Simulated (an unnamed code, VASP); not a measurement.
**Two plane-wave programs on Ta**

File POSCAR:

```
Ta
1.0
   -1.5139247170      1.5139247170      1.9681021321
    1.5139247170     -1.5139247170      1.9681021321
    1.5139247170      1.5139247170     -1.9681021321
Ta
1
Direct
    0.0000000000      0.0000000000      0.0000000000
```

Contents of INCAR.step1:

```
SYSTEM = Ta
ALGO = Normal
EDIFF = 1E-4
ENCUT = 520
GGA = PE
ISMEAR = 0
LASPH = .True.
LCHARG = .False.
LREAL = .False.
LWAVE = .True.
NBANDS = 12
NELM = 60
PREC = Accurate
SIGMA = 0.15
```

Contents of INCAR.step2:

```
SYSTEM = Ta
ALGO = Normal
EDIFF = 1E-6
ENCUT = 520
ISIF = 2
ISMEAR = 0
ISTART = 1
LASPH = .True.
LCHARG = .True.
LELF = .True.
LMIXTAU = .True.
LREAL = .False.
LVHAR = .True.
LWAVE = .False.
METAGGA = R2SCAN
NBANDS = 12
NELM = 60
PREC = Accurate
SIGMA = 0.15
```

Contents of KPOINTS:

```
k-points
0
Gamma
  28 28 28
  0 0 0
```

Input for the unnamed code:

```yaml
crystal:
  lattice:
    - [-1.513924717, 1.513924717, 1.9681021321]
    - [1.513924717, -1.513924717, 1.9681021321]
    - [1.513924717, 1.513924717, -1.9681021321]
  atoms:
    - { symbol: Ta, position: [0.0, 0.0, 0.0] }
basis:
  ecutwfc: 500
kpoints:
  mp_grid: { grid: [28, 28, 28] }
hamiltonian:
  xc: r2scan
scf:
  occupations: { method: gaussian, width: 0.15 }
output:
  forces: true
  stress: true
  eigenvalues: true
```

Alike in both runs: task single point; functional r2SCAN; k mesh 28 × 28 × 28; occupations gaussian, width 0.15 eV; no spin polarisation.

|  | VASP | unnamed code |
| --- | --- | --- |
| version | VASP 6.6.1 | unnamed code |
| potentials or method | VASP PAW PBE potentials, release 64 (Ta_pv) | scalar-relativistic, plane waves, PAW |
| plane-wave cutoff (eV) | 520 | 500 |
| valence electrons in the cell | 11 | 13 |

VASP gave:

| Item | Value |
| --- | --- |
| gap on the k mesh at the Fermi level (eV) | none |
| pressure (GPa) | 5.8 |
| traceless stress, the component that is largest in VASP (GPa) | -8.99 |

Task: Which values does the unnamed code return?

Result: gap on the k mesh at the Fermi level (eV): none; pressure (GPa): 5.2; traceless stress, the component that is largest in VASP (GPa): -9.04.

VASP's potentials were made for PBE, not for r2SCAN. A gap of «none» marks a metal or a gap that the smearing closes. The functional is the same, so the differences come from potentials, cutoffs and numerics. VASP's potentials hold 11 valence electrons a cell and the unnamed code's 13, so a difference there can come from the potentials and not from the codes.

Neither program's run includes spin-orbit coupling.

Cost of the runs:

- unnamed code: 23 s of wall time on 1 thread of an Intel Xeon Platinum 8488C (Sapphire Rapids), started by `dft run input.yaml --threads 1 --pin off --max-ram 2560MiB --backend cpu --events-out ev --progress --plain --runs-dir out`.

Each time is that of a single run on a host shared with other jobs, which can slow it. A time includes anything else that the run computed. The unnamed code was a development build.
